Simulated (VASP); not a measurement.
Wanted: the native input for a VASP 6.6.1 run.

| Item | Value |
| --- | --- |
| Task | single point |
| Functional | PBE |
| Potentials or basis | VASP PAW PBE potentials, release 64 (Si, O) |
| Cutoff | 520 eV |
| k mesh | 4 × 8 × 4 |
| Occupations | gaussian, width 0.02 eV |
| Spin | no spin polarisation |
| Dipole correction | no |
| k mesh for the DOS | 6 × 12 × 6 |
| Occupations for the DOS | tetrahedron |
| Further INCAR settings | ALGO = Normal; EDIFF = 1e-06; NBANDS = 25 |

SiO2:

```
Si O
1.0
     5.29043    0.00000    0.00000
     0.00000    2.81333    0.00000
     0.00000    0.00000    6.29869
Si O
2 4
Direct
  0.75000 0.00000 0.85164
  0.25000 0.00000 0.14836
  0.75000 0.50000 0.71395
  0.25000 0.50000 0.28605
  0.00000 0.00000 0.00000
  0.50000 0.00000 0.00000
```

One way to write it, as run:

POSCAR

```
SiO2
1.0
    5.2904335407      0.0000000000      0.0000000000
    0.0000000000      2.8133322911      0.0000000000
    0.0000000000      0.0000000000      6.2986927157
Si O
2 4
Direct
    0.7500000000      0.0000000000      0.8516355960
    0.2500000000      0.0000000000      0.1483644040
    0.7500000000      0.5000000000      0.7139453458
    0.2500000000      0.5000000000      0.2860546542
    0.0000000000      0.0000000000      0.0000000000
    0.5000000000      0.0000000000      0.0000000000
```

INCAR.step1

```
PREC = Accurate
ENCUT = 520
EDIFF = 1E-6
ISMEAR = 0
SIGMA = 0.02
LREAL = False
LASPH = True
NELM = 60
ALGO = Normal
ISIF = 2
LWAVE = False
LCHARG = True
GGA = PE
NBANDS = 25
```

KPOINTS.step1

```
Automatic mesh
0
Gamma
  4 8 4
```

INCAR.step2

```
PREC = Accurate
ENCUT = 520
EDIFF = 1E-6
ISMEAR = -5
SIGMA = 0.02
LREAL = False
LASPH = True
NELM = 60
ALGO = Normal
ISIF = 2
LWAVE = False
LCHARG = False
GGA = PE
LORBIT = 10
NBANDS = 25
NEDOS = 1001
ICHARG = 11
```

KPOINTS.step2

```
Automatic mesh
0
Gamma
  6 12 6
```

Potentials or basis: VASP PAW PBE potentials, release 64 (Si, O).

The run is started by

```bash
$ cat potpaw_PBE.64/Si/POTCAR potpaw_PBE.64/O/POTCAR > POTCAR
$ cp INCAR.step1 INCAR
$ cp KPOINTS.step1 KPOINTS
$ mpirun -np 1 vasp_std > vasp.out
$ cp INCAR.step2 INCAR
$ cp KPOINTS.step2 KPOINTS
$ mpirun -np 1 vasp_std > vasp.out
```

Results of the run:

```yaml
Valence_electrons_inside_the_program's_atomic_spheres: Si 1.60; O 5.18, 5.26 (each value once)
```

Run time: 110 s on 1 thread of Intel(R) Xeon(R) 6975P-C (Granite Rapids), with other jobs on the host, peak memory 0.32 GiB.
